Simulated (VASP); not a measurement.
# NiO (P4_2/mmc) in VASP: notebook, part 2 of 2

VASP 6.6.1.

## (4) Single point, PBE (volume scaled by 0.91, then relaxed in part)

INCAR reads:

```
ALGO = Normal ; EDIFF = 1E-7
ENCUT = 520 ; GGA = PE
ISIF = 2 ; ISMEAR = 0
LASPH = True ; LCHARG = True
LELF = True ; LREAL = False
LVHAR = True ; LWAVE = False
NBANDS = 24 ; NELM = 60
PREC = Accurate ; SIGMA = 0.1
```

KPOINTS reads:

```
k-points
0
Gamma
  16 16 10
```

POSCAR reads:

```
NiO
1.0
    2.7108583891      0.0000000000      0.0000000000
    0.0000000000      2.7108583891      0.0000000000
    0.0000000000      0.0000000000      4.9691816290
Ni O
2 2
Direct
    0.0000000000      0.5000000000      0.5000000000
    0.5000000000      0.0000000000      0.0000000000
    0.0000000000      0.0000000000      0.2500000000
    0.0000000000      0.0000000000      0.7500000000
```

The run is started by

```
> cat potpaw_PBE.64/Ni/POTCAR potpaw_PBE.64/O/POTCAR > POTCAR
> mpirun -np 1 vasp_std > vasp.out
```

Wall time 93 s (1 thread of Intel Xeon 6975P-C (Granite Rapids), shared host); peak memory 0.3 GiB.

The run converged. Its results:

```yaml
Free_energy: -24.0417 eV
Pressure: 21.2 GPa
Band_gap_on_the_k_mesh: zero (band 16 reaches 8.19 eV, above the bottom of band 17 at 7.81 eV)
```

Stress tensor (GPa, compression positive):
```
20.95  0.00  0.00
 0.00 20.95  0.00
 0.00  0.00 21.79
```

Levels at points of the mesh, in eV from the Fermi level:
| k point | band 12 | band 13 | band 14 | band 15 | band 16 | band 17 | band 18 | band 19 | band 20 | band 21 |
| --- | --- | --- | --- | --- | --- | --- | --- | --- | --- | --- |
| (0.00, 0.00, 0.00) | -1.54 | -1.54 | -1.40 | -1.36 | -1.24 | 1.62 | 1.62 | 3.14 | 6.87 | 9.04 |
| (0.50, 0.00, 0.00) | -1.56 | -1.48 | -1.07 | -0.73 | -0.18 | 1.16 | 1.21 | 3.98 | 7.54 | 8.02 |
| (0.50, 0.50, 0.00) | -1.54 | -1.54 | -1.54 | -0.47 | 0.23 | 0.23 | 2.22 | 2.34 | 8.26 | 11.91 |
| (0.00, 0.00, 0.50) | -1.99 | -1.30 | -1.30 | -0.63 | -0.63 | 0.83 | 0.83 | 4.99 | 4.99 | 12.93 |
| (0.50, 0.00, 0.50) | -1.89 | -1.69 | -1.38 | -1.12 | -0.42 | 1.15 | 1.66 | 4.64 | 7.61 | 9.14 |
| (0.50, 0.50, 0.50) | -1.58 | -1.33 | -1.33 | -0.02 | -0.02 | 0.62 | 0.62 | 4.67 | 4.67 | 12.56 |

Caveat: the run has no spin polarisation; semilocal functionals often make such compounds metallic where correlation or magnetic order opens a gap, which also shifts bond lengths.

## (5) Single point, PBE (volume scaled by 0.94, then relaxed in part)

INCAR reads:

```
SYSTEM = NiO
PREC = Accurate
ENCUT = 520
EDIFF = 1E-6
ISMEAR = 0
SIGMA = 0.1
LREAL = .FALSE.
LASPH = .TRUE.
NELM = 80
ALGO = Normal
ISIF = 2
LWAVE = .FALSE.
LCHARG = .FALSE.
GGA = PE
NBANDS = 24
```

KPOINTS reads:

```
regular mesh
0
G
  16 16 10
  0 0 0
```

POSCAR reads:

```
NiO
1.0
    2.7524246614      0.0000000000      0.0000000000
    0.0000000000      2.7524246614      0.0000000000
    0.0000000000      0.0000000000      4.9791374372
Ni O
2 2
Direct
    0.0000000000      0.5000000000      0.5000000000
    0.5000000000      0.0000000000      0.0000000000
    0.0000000000      0.0000000000      0.2500000000
    0.0000000000      0.0000000000      0.7500000000
```

The run is started by

```
> cat potpaw_PBE.64/Ni/POTCAR potpaw_PBE.64/O/POTCAR > POTCAR
> mpirun -np 1 vasp_std > vasp.out
```

Wall time 79 s (1 thread of Intel Xeon 6975P-C (Granite Rapids), shared host); peak memory 0.3 GiB.

It converged, with:

```
Free energy            : -24.1704 eV
Pressure               : 13.2 GPa
Band gap on the k mesh : zero (band 16 reaches 7.70 eV, above the bottom of band 17 at 7.34 eV)
```

Stress tensor (GPa, compression positive):
```
12.98  0.00  0.00
 0.00 12.98  0.00
 0.00  0.00 13.70
```

Levels at points of the mesh, in eV from the Fermi level:
```csv
k point,band 12,band 13,band 14,band 15,band 16,band 17,band 18,band 19,band 20,band 21
"(0.00, 0.00, 0.00)",-1.45,-1.45,-1.31,-1.27,-1.18,1.59,1.59,2.99,6.77,8.90
"(0.50, 0.00, 0.00)",-1.52,-1.41,-0.99,-0.68,-0.17,1.10,1.20,4.09,7.35,7.87
"(0.50, 0.50, 0.00)",-1.51,-1.51,-1.42,-0.49,0.22,0.22,2.12,2.37,8.23,11.77
"(0.00, 0.00, 0.50)",-1.87,-1.24,-1.24,-0.60,-0.60,0.84,0.84,4.83,4.83,12.90
"(0.50, 0.00, 0.50)",-1.79,-1.62,-1.30,-1.06,-0.41,1.07,1.63,4.68,7.44,9.04
"(0.50, 0.50, 0.50)",-1.55,-1.22,-1.22,-0.01,-0.01,0.56,0.56,4.67,4.67,12.41
```

Caveat: the run has no spin polarisation; semilocal functionals often make such compounds metallic where correlation or magnetic order opens a gap, which also shifts bond lengths.

## (6) Single point, PBE (volume scaled by 0.97, then relaxed in part)

INCAR reads:

```
PREC = Accurate
ENCUT = 520
EDIFF = 1E-6
ISMEAR = 0
SIGMA = 0.1
LREAL = False
LASPH = True
NELM = 60
ALGO = Normal
ISIF = 2
LWAVE = False
LCHARG = False
GGA = PE
NBANDS = 24
```

KPOINTS reads:

```
Automatic mesh
0
Gamma
  16 16 10
```

POSCAR reads:

```
NiO
1.0
    2.7922970713      0.0000000000      0.0000000000
    0.0000000000      2.7922970713      0.0000000000
    0.0000000000      0.0000000000      4.9923570008
Ni O
2 2
Direct
    0.0000000000      0.5000000000      0.5000000000
    0.5000000000      0.0000000000      0.0000000000
    0.0000000000      0.0000000000      0.2500000000
    0.0000000000      0.0000000000      0.7500000000
```

Potentials or basis: VASP PAW PBE potentials, release 64 (Ni, O).

The run is started by

```
> cat potpaw_PBE.64/Ni/POTCAR potpaw_PBE.64/O/POTCAR > POTCAR
> mpirun -np 1 vasp_std > vasp.out
```

OUTCAR:

```text
PREC = Accurate
   ENCUT = 520
   EDIFF = 1E-6
   ISMEAR = 0
   LREAL = False
   LASPH = True
   NELM = 60
   ISIF = 2
   GGA = PE

 ion  position               nearest neighbor table
   1  0.000  0.500  0.500-   3 1.87   4 1.87   3 1.87   4 1.87
   2  0.500  0.000  0.000-   3 1.87   4 1.87   3 1.87   4 1.87
   3  0.000  0.000  0.250-   1 1.87   2 1.87   1 1.87   2 1.87
   4  0.000  0.000  0.750-   1 1.87   2 1.87   1 1.87   2 1.87

  LATTYP: Found a simple tetragonal cell.
 ALAT       =     2.7922970713
[... 842 lines left out ...]
     24      21.2013      0.00000

 [... further k-points ...]
[... 5 lines left out ...]
  --------------------------------------------------------------------------------------
  -------------------------------------------------------------------------------------
  Total        1.5018705      1.5018705      1.6544407     -0.0000000      0.0000000      0.0000000
  in kB       61.8178928     61.8178928     68.0977741     -0.0000000      0.0000000      0.0000000
  external PRESSURE =      63.9111866 kB  Pullay stress =       0.0000000 kB

 VOLUME and BASIS-vectors are now :
 -----------------------------------------------------------------------------
  energy-cutoff  :      520.00
  volume of cell :       38.93
      direct lattice vectors                 reciprocal lattice vectors
     2.792297071  0.000000000  0.000000000     0.358128084  0.000000000  0.000000000
     0.000000000  2.792297071  0.000000000     0.000000000  0.358128084  0.000000000
     0.000000000  0.000000000  4.992357001     0.000000000  0.000000000  0.200306188

 POSITION                                       TOTAL-FORCE (eV/Angst)
 -----------------------------------------------------------------------------------
      0.00000      1.39615      2.49618         0.000000     -0.000000     -0.000000
      1.39615      0.00000      0.00000         0.000000     -0.000000     -0.000000
      0.00000      0.00000      1.24809         0.000000      0.000000     -0.000000
      0.00000      0.00000      3.74427        -0.000000     -0.000000      0.000000
 -----------------------------------------------------------------------------------
    total drift:                                0.000000      0.000000     -0.000000

  FREE ENERGIE OF THE ION-ELECTRON SYSTEM (eV)
  ---------------------------------------------------
  free  energy   TOTEN  =       -24.2438313975 eV

  energy  without entropy=      -24.2352892486  energy(sigma->0) =      -24.23956032
```

OSZICAR:

```text
N       E                     dE             d eps       ncg     rms          rms(c)
DAV:   1     0.247627393196E+03    0.24763E+03   -0.15576E+04 13232   0.176E+03
DAV:   2    -0.610675328989E+01   -0.25373E+03   -0.22743E+03 13536   0.361E+02
DAV:   3    -0.295364716212E+02   -0.23430E+02   -0.22749E+02 15680   0.127E+02
DAV:   4    -0.299254835563E+02   -0.38901E+00   -0.38867E+00 14640   0.170E+01
DAV:   5    -0.299337526883E+02   -0.82691E-02   -0.82687E-02 17160   0.232E+00    0.243E+01
DAV:   6    -0.283188173665E+02    0.16149E+01   -0.29799E+01 17568   0.107E+02    0.234E+01
DAV:   7    -0.242565864756E+02    0.40622E+01   -0.11110E+01 15232   0.933E+01    0.790E+00
DAV:   8    -0.242430299092E+02    0.13557E-01   -0.14523E+00 16472   0.130E+01    0.205E+00
DAV:   9    -0.242442198677E+02   -0.11900E-02   -0.89047E-02 13920   0.263E+00    0.434E-01
DAV:  10    -0.242437582375E+02    0.46163E-03   -0.35079E-03 17144   0.104E+00    0.126E-01
DAV:  11    -0.242438392935E+02   -0.81056E-04   -0.62034E-04 16672   0.270E-01    0.593E-02
DAV:  12    -0.242438237831E+02    0.15510E-04   -0.66823E-05 16576   0.966E-02    0.259E-02
DAV:  13    -0.242438319415E+02   -0.81584E-05   -0.14116E-05 16680   0.552E-02    0.753E-03
DAV:  14    -0.242438313975E+02    0.54397E-06   -0.82859E-07 11832   0.180E-02
   1 F= -.24243831E+02 E0= -.24239560E+02  d E =-.854215E-02
```

stdout:

```text
POSCAR found type information on POSCAR NiO
 POSCAR found :  2 types and       4 ions
 scaLAPACK will be used
 LDA part: xc-table for (Slater+PW92), standard interpolation
 POSCAR, INCAR and KPOINTS ok, starting setup
 FFT: planning ... GRIDC
 FFT: planning ... GRID_SOFT
 FFT: planning ... GRID
 WAVECAR not read
 entering main loop
```

Wall time 76 s (1 thread of Intel Xeon 6975P-C (Granite Rapids), shared host); peak memory 0.32 GiB.

What came out:

```yaml
Free_energy: -24.2438 eV
Pressure: 6.4 GPa
Band_gap_on_the_k_mesh: zero (band 16 reaches 7.24 eV, above the bottom of band 17 at 6.90 eV)
```

Stress tensor (GPa, compression positive):
```
6.18 0.00 0.00
0.00 6.18 0.00
0.00 0.00 6.81
```

Levels at points of the mesh, in eV from the Fermi level:
```csv
k point,band 13,band 14,band 15,band 16,band 17,band 18,band 19,band 20
"(0.00, 0.00, 0.00)",-1.36,-1.25,-1.17,-1.12,1.56,1.56,2.86,6.69
"(0.50, 0.00, 0.00)",-1.33,-0.92,-0.64,-0.16,1.05,1.19,4.18,7.16
"(0.50, 0.50, 0.00)",-1.48,-1.32,-0.50,0.21,0.21,2.03,2.41,8.21
"(0.00, 0.00, 0.50)",-1.18,-1.18,-0.57,-0.57,0.84,0.84,4.69,4.69
"(0.50, 0.00, 0.50)",-1.56,-1.22,-1.00,-0.39,1.00,1.60,4.70,7.29
"(0.50, 0.50, 0.50)",-1.12,-1.12,-0.01,-0.01,0.51,0.51,4.67,4.67
```

Caveat: the run has no spin polarisation; semilocal functionals often make such compounds metallic where correlation or magnetic order opens a gap, which also shifts bond lengths. Spin polarisation is off, so any magnetic state and its effect on volume and gap are missing.

## (7) Summary

```csv
task,cell,cutoff (eV),gap on the mesh (eV),pressure (GPa)
relaxation of shape and atoms at fixed volume,"relaxed from a = 2.939, b = 2.939, c = 5.111 Å, 4 atoms",600,none,-13.6
single point,"a = 2.667, b = 2.667, c = 4.963 Å, 4 atoms",520,none,30.5
single point,"a = 2.711, b = 2.711, c = 4.969 Å, 4 atoms",520,none,21.2
single point,"a = 2.752, b = 2.752, c = 4.979 Å, 4 atoms",520,none,13.2
single point,"a = 2.792, b = 2.792, c = 4.992 Å, 4 atoms",520,none,6.4
```

Alike in all rows: level PBE; potentials or basis VASP PAW PBE potentials, release 64 (Ni, O); no spin polarisation; k mesh 16 × 16 × 10; smearing gaussian 0.1 eV.

Caveats: the run has no spin polarisation; semilocal functionals often make such compounds metallic where correlation or magnetic order opens a gap, which also shifts bond lengths.

Absolute energies hang on the potentials; compare differences alone.
